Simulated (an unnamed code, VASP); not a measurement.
# Two plane-wave programs on BiAu2

```
Bi Au
1.0
     0.00000    3.94981    3.94981
     3.94981    0.00000    3.94981
     3.94981    3.94981    0.00000
Bi Au
2 4
Direct
  0.00000 0.00000 0.00000
  0.25000 0.25000 0.25000
  0.62500 0.62500 0.62500
  0.12500 0.62500 0.62500
  0.62500 0.62500 0.12500
  0.62500 0.12500 0.62500
```

Alike in both runs: task single point; functional LDA; k mesh 6 × 6 × 6; occupations tetrahedron; no spin polarisation.

|  | VASP | unnamed code |
| --- | --- | --- |
| version | VASP 6.6.1 | unnamed code |
| potentials or method | VASP PAW LDA potentials, release 64 (Bi_d, Au) | PAW plane waves |
| plane-wave cutoff (eV) | 520 | 420 |
| valence electrons in the cell | 74 | 106 |

The unnamed code gave:

```
pressure (GPa) : -1.0
```

Task: Estimate VASP's values.

Result: Pressure (GPa): -0.7.

LDA's correlation is that of Perdew and Zunger in VASP and of Perdew and Wang (1992) in the unnamed code. VASP's potentials hold 74 valence electrons a cell and the unnamed code's 106, so a difference there can come from the potentials and not from the codes. The unnamed code's warnings: band table not solved further, product built on unsolved table, tetrahedron derivatives may miss energy slope.

Neither program's run includes spin-orbit coupling.
